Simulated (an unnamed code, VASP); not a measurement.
## Two plane-wave programs on Si16C

```
Si C
1.0
     0.00000    5.43000    5.43000
     5.43000    0.00000    5.43000
     5.43000    5.43000    0.00000
Si C
16 1
Direct
  0.98472 0.02066 0.02133
  0.09692 0.15123 0.15286
  0.97736 0.99886 0.54607
  0.10949 0.13270 0.64786
  0.97741 0.54592 0.99895
  0.10943 0.64726 0.13323
  0.97299 0.49702 0.49758
  0.19514 0.55783 0.55939
  0.47097 0.02025 0.02091
  0.61090 0.13726 0.13797
  0.48269 0.01624 0.51139
  0.60923 0.12717 0.64746
  0.48273 0.51073 0.01680
  0.60936 0.64686 0.12765
  0.54456 0.48960 0.49012
  0.60378 0.64325 0.64377
  0.04570 0.72072 0.72079
```

Alike in both runs: functional PBE; k mesh 2 × 2 × 2; occupations fermi-dirac, width 0.02 eV; collinear spin.

The unnamed code relaxed the structure, and its values are those at the end. VASP's run is a single point on that final structure, the one shown.

|  | VASP | unnamed code |
| --- | --- | --- |
| version | VASP 6.6.1 | unnamed code |
| potentials or method | VASP PAW PBE potentials, release 64 (Si, C) | scalar-relativistic, plane waves, PAW |
| plane-wave cutoff (eV) | 520 | 420 |
| valence electrons in the cell | 68 | 68 |

VASP gave:

- rms of the force components (eV/Å): 0.012
- net moment per atom (μB): 0.01
- size of the moment on the site where the two differ most (μB): 0.06

Question: Estimate the unnamed code's values.

Answer: rms of the force components (eV/Å): 0.011; net moment per atom (μB): 0.01; size of the moment on the site where the two differ most (μB): 0.06.

Site moments also hang on the region over which each program counts them. The unnamed code's warnings: filled band counts differ across k points, seeded moment not kept.

The k mesh is coarse, so the values compare programs but aren't converged.

Cost of the runs:

|  | unnamed code | VASP |
| --- | --- | --- |
| wall time | 271 s | not given |
| run on | 1 thread | 1 core |
| processor | Arm Neoverse V2 | virtual AMD Turin |
| launch command | `dft run input.yaml --threads 1 --pin off --max-ram 3072MiB --backend cpu --events-out ev --progress --plain --runs-dir out` | `mpirun -np 1 vasp_std > vasp.out` |

Each time is that of a single run on a host shared with other jobs, which can slow it. The unnamed code's time covers its whole relaxation, of 15 steps. The unnamed code was a development build.
